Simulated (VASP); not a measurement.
# SrVO3 (Pm-3m) in VASP: single point with PBE

Aim: the single point of SrVO3 with PBE.

Program: VASP 6.6.1. These are calculated values, not measurements. Logs are shortened: lines on timing, memory, paths and dates and some standing lists are left out, and cuts for length are marked.

## (1) The cell of the first run

It takes space group Pm-3m (No. 221, cubic). The conventional cell has a = 3.858 Å, b = 3.858 Å, c = 3.858 Å, α = 90.00°, β = 90.00°, γ = 90.00°. Within 3.6 Å of Sr (site symmetry m-3m) lie 12 O at 2.73 Å and 8 V at 3.34 Å. V (site symmetry m-3m) has 6 O at 1.93 Å within 2.6 Å. O (site symmetry 4/mmm) has 2 V at 1.93 Å within 2.6 Å.

## (2) Single point, PBE

POSCAR

```
SrVO3
1.0
    3.8578465272      0.0000000000      0.0000000000
    0.0000000000      3.8578465272      0.0000000000
    0.0000000000      0.0000000000      3.8578465272
Sr V O
1 1 3
Direct
    0.5000000000      0.5000000000      0.5000000000
    0.0000000000      0.0000000000      0.0000000000
    0.5000000000      0.0000000000      0.0000000000
    0.0000000000      0.5000000000      0.0000000000
    0.0000000000      0.0000000000      0.5000000000
```

INCAR.step1

```
SYSTEM = SrVO3
PREC     = Accurate       ! precision mode
ENCUT    = 520            ! plane-wave cutoff, eV
EDIFF    = 1E-7           ! SCF threshold, eV
ISMEAR   = 0              ! smearing method
SIGMA    = 0.05           ! smearing width, eV
LREAL    = .FALSE.        ! projectors in reciprocal space
LASPH    = .TRUE.         ! aspherical terms in the spheres
NELM     = 60             ! most SCF steps
ALGO     = Normal         ! electronic algorithm
ISIF     = 2              ! what is computed and relaxed
LWAVE    = .FALSE.        ! write WAVECAR
LCHARG   = .TRUE.         ! write CHGCAR
LMAXMIX  = 4              ! l up to which the mixer works
GGA      = PE             ! functional
NBANDS   = 28             ! bands
```

KPOINTS.step1

```
Automatic mesh
0
G
  8 8 8
  0 0 0
```

INCAR.step2

```
SYSTEM = SrVO3
PREC     = Accurate       ! precision mode
ENCUT    = 520            ! plane-wave cutoff, eV
EDIFF    = 1E-7           ! SCF threshold, eV
ISMEAR   = -5             ! smearing method
SIGMA    = 0.05           ! smearing width, eV
LREAL    = .FALSE.        ! projectors in reciprocal space
LASPH    = .TRUE.         ! aspherical terms in the spheres
NELM     = 60             ! most SCF steps
ALGO     = Normal         ! electronic algorithm
ISIF     = 2              ! what is computed and relaxed
LWAVE    = .FALSE.        ! write WAVECAR
LCHARG   = .FALSE.        ! write CHGCAR
LMAXMIX  = 4              ! l up to which the mixer works
GGA      = PE             ! functional
LORBIT   = 11             ! projections on sites
NEDOS    = 2001           ! points of the DOS
ICHARG   = 11             ! starting density
```

KPOINTS.step2

```
Automatic mesh
0
G
  12 12 12
  0 0 0
```

Potentials or basis: VASP PAW PBE potentials, release 64 (Sr_sv, V_sv, O).

On the command line:

```bash
$ cat potpaw_PBE.64/Sr_sv/POTCAR potpaw_PBE.64/V_sv/POTCAR potpaw_PBE.64/O/POTCAR > POTCAR
$ cp INCAR.step1 INCAR
$ cp KPOINTS.step1 KPOINTS
$ mpirun -np 1 vasp_std > vasp.out
$ cp INCAR.step2 INCAR
$ cp KPOINTS.step2 KPOINTS
$ mpirun -np 1 vasp_std > vasp.out
```

OUTCAR:

```text
SYSTEM = SrVO3
   PREC = Accurate
   ENCUT = 520
   EDIFF = 1E-7
   ISMEAR = -5
   LREAL = .FALSE.
   LASPH = .TRUE.
   NELM = 60
   ISIF = 2
   GGA = PE
   LORBIT = 11
   ICHARG = 11

 ion  position               nearest neighbor table
   1  0.500  0.500  0.500-   3 2.73   4 2.73   5 2.73   3 2.73   4 2.73   3 2.73   5 2.73   3 2.73
                             4 2.73   5 2.73   4 2.73   5 2.73   2 3.34   2 3.34   2 3.34   2 3.34
   2  0.000  0.000  0.000-   3 1.93   4 1.93   5 1.93   5 1.93   4 1.93   3 1.93   1 3.34   1 3.34
                             1 3.34   1 3.34   1 3.34   1 3.34   1 3.34   1 3.34
   3  0.500  0.000  0.000-   2 1.93   2 1.93   1 2.73   1 2.73   1 2.73   1 2.73
   4  0.000  0.500  0.000-   2 1.93   2 1.93   1 2.73   1 2.73   1 2.73   1 2.73
   5  0.000  0.000  0.500-   2 1.93   2 1.93   1 2.73   1 2.73   1 2.73   1 2.73

  LATTYP: Found a simple cubic cell.
 ALAT       =     3.8578465272

  Lattice vectors:

 A1 = (   3.8578465272,   0.0000000000,   0.0000000000)
 A2 = (   0.0000000000,   3.8578465272,   0.0000000000)
 A3 = (   0.0000000000,   0.0000000000,   3.8578465272)

Analysis of symmetry for initial positions (statically):
=====================================================================
 Subroutine PRICEL returns:
 Original cell was already a primitive cell.

 Routine SETGRP: Setting up the symmetry group for a
 simple cubic supercell.

 Subroutine GETGRP returns: Found 48 space group operations
 (whereof 48 operations were pure point group operations)
 out of a pool of 48 trial point group operations.

The static configuration has the point symmetry O_h .

Analysis of symmetry for dynamics (positions and initial velocities):
=====================================================================
 Subroutine PRICEL returns:
 Original cell was already a primitive cell.

 Routine SETGRP: Setting up the symmetry group for a
 simple cubic supercell.

 Subroutine GETGRP returns: Found 48 space group operations
 (whereof 48 operations were pure point group operations)
 out of a pool of 48 trial point group operations.

The dynamic configuration has the point symmetry O_h .

 Subroutine INISYM returns: Found 48 space group operations
 (whereof 48 operations are pure point group operations),
 and found     1 'primitive' translations

----------------------------------------------------------------------------------------

[... 110 lines left out ...]
   PSTRESS=    0.0 pullay stress
   NELECT =      41.0000    total number of electrons
   NUPDOWN=      -1.0000    fix difference up-down
   EMIN   =  10.00;   EMAX   =-10.00  energy-range for DOS
   EFERMI =   0.00;   METHOD = LEGACY
   ISMEAR =    -5;   SIGMA  =   0.05  broadening in eV -4-tet -1-fermi 0-gaus
   EFERMI_NEDOS =   21; number of points for ismear=-14 and -15
   IALGO  =     38    algorithm
   IMIX   =      4    mixing-type and parameters
     AMIX     =   0.40;   BMIX     =  1.00
     AMIX_MAG =   1.60;   BMIX_MAG =  1.00
  volume/ion in A,a.u.               =      11.48        77.49
  Fermi-wavevector in a.u.,A,eV,Ry     =   1.463270  2.765180 29.132243  2.141159
  Thomas-Fermi vector in A             =   2.579385
   LORBIT       =     11    0 simple, 1 ext, 2 COOP (PROOUT), +10 PAW based schemes
   GGA     = PE    functional components
   LHFCALC =     F    Hartree Fock is set to
   AEXX    =    0.0000 exact exchange contribution
   IVDW    =     0    specifies the selected vdW correction
   LEPSILON=     F    determine dielectric tensor
   LRPA    =     F    only Hartree local field effects (RPA)
 non-spin polarized calculation
 Fermi weights with tetrahedron method with Bloechl corrections
  energy-cutoff  :      520.00
  volume of cell :       57.42
 maximum number of plane-waves:      1568
 NGX is ok and might be reduce to    30

 number of electron      41.0000018 magnetization

 Free energy of the ion-electron system (eV)
  ---------------------------------------------------
  ext. energy  EPLUGINS =         0.00000000
  ---------------------------------------------------
  free energy    TOTEN  =       -39.28095088 eV

  energy without entropy =      -39.28095088  energy(sigma->0) =      -39.28095088

 E-fermi :   6.1840     XC(G=0): -11.5027

 val. band max:        6.1519509104   @ k =   0.2500   0.1667   0.1667
 cond. band min:       6.1719226844   @ k =   0.1667   0.1667   0.1667
 fundamental gap:      0.0199717740
 Fermi energy:         6.1839938395

 k-point     1 :       0.0000    0.0000    0.0000
  band No.  band energies     occupation
      1     -59.7052      2.00000
      2     -33.5336      2.00000
      3     -33.5336      2.00000
      4     -33.5336      2.00000
      5     -28.4120      2.00000
      6     -13.5263      2.00000
[... 637 lines left out ...]
     23       7.2142      0.00000
     24       8.3084      0.00000

 [... further k-points ...]

------------------------ aborting loop because EDIFF is reached ----------------------------------------

  FORCE on cell =-STRESS in cart. coord.  units (eV):
  Direction    XX          YY          ZZ          XY          YZ          ZX
  --------------------------------------------------------------------------------------
  -------------------------------------------------------------------------------------
  Total        0.2712015      0.2712015      0.2712015     -0.0000000     -0.0000000      0.0000000
  in kB        7.5677686      7.5677686      7.5677686     -0.0000000     -0.0000000      0.0000000
  external PRESSURE =       7.5677686 kB  Pullay stress =       0.0000000 kB

 VOLUME and BASIS-vectors are now :
 -----------------------------------------------------------------------------
  energy-cutoff  :      520.00
  volume of cell :       57.42
      direct lattice vectors                 reciprocal lattice vectors
     3.857846527  0.000000000  0.000000000     0.259211970  0.000000000  0.000000000
     0.000000000  3.857846527  0.000000000     0.000000000  0.259211970  0.000000000
     0.000000000  0.000000000  3.857846527     0.000000000  0.000000000  0.259211970

 POSITION                                       TOTAL-FORCE (eV/Angst)
 -----------------------------------------------------------------------------------
      1.92892      1.92892      1.92892         0.000000      0.000000      0.000000
      0.00000      0.00000      0.00000         0.000000      0.000000      0.000000
      1.92892      0.00000      0.00000         0.000000      0.000000      0.000000
      0.00000      1.92892      0.00000         0.000000      0.000000      0.000000
      0.00000      0.00000      1.92892         0.000000      0.000000      0.000000
 -----------------------------------------------------------------------------------
    total drift:                                0.000000     -0.000000      0.000000

  FREE ENERGIE OF THE ION-ELECTRON SYSTEM (eV)
  ---------------------------------------------------
  free  energy   TOTEN  =       -39.2809508818 eV

  energy  without entropy=      -39.2809508818  energy(sigma->0) =      -39.28095088

 total charge

# of ion       s       p       d       tot
------------------------------------------
    1        1.999   5.800   0.213   8.012
    2        2.281   6.339   2.939  11.559
    3        1.564   3.475   0.000   5.039
    4        1.564   3.475   0.000   5.039
    5        1.564   3.475   0.000   5.039
--------------------------------------------------
tot          8.971  22.565   3.152  34.689
```

It took 95 s on 1 thread of Intel Xeon Platinum 8488C (Sapphire Rapids), shared host; peak memory 0.24 GiB.

Results:

| Property | Result |
| --- | --- |
| Valence electrons inside the program's atomic spheres | Sr 8.01; V 11.56; O 5.04 |

Caveat: an odd number of electrons without spin polarisation forces a metal; a magnetic or distorted state may lie lower; the run has no spin polarisation; semilocal functionals often make such compounds metallic where correlation or magnetic order opens a gap, which also shifts bond lengths; tetrahedron occupations give inexact forces and stress in metals.
